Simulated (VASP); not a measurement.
## Mn: single point with r2SCAN

The system is Mn.

```
CELL_PARAMETERS angstrom
0.00000 1.71233 1.71233
1.71233 0.00000 1.71233
1.71233 1.71233 0.00000
ATOMIC_POSITIONS crystal
Mn 0.00000 0.00000 0.00000
```

This cell differs from its parent crystal: volume scaled by 0.96.

* Program: VASP 6.6.1
* Task: single point
* Functional: r2SCAN
* Potentials or basis: VASP PAW PBE potentials, release 64 (Mn_pv)
* Cutoff: 520 eV
* k mesh: 17 × 17 × 17
* Occupations: fermi-dirac, width 0.1 eV
* Spin: no spin polarisation
* Dipole correction: no
* Further INCAR settings: ALGO = Normal; EDIFF = 1e-06; NBANDS = 12

```
Pressure : 14.2 GPa
```

Levels at points of the mesh, in eV from the Fermi level:
```tsv
k point	band 3	band 4	band 5	band 6	band 7	band 8	band 9	band 10	band 11	band 12
(0.00, 0.00, 0.00)	-49.42	-9.19	-1.39	-1.39	-1.39	0.70	0.70	22.44	29.27	29.27
```

Wall time 2.3 min on 1 thread of AMD EPYC 7R43 64-Core Processor (Zen 3), on a shared host, peak memory 0.1 GiB.

Caveat: the PAW data sets were made with another functional, which shifts forces and pressure a little; the run has no spin polarisation. Spin polarisation is off, so any magnetic state and its effect on volume and gap are missing.
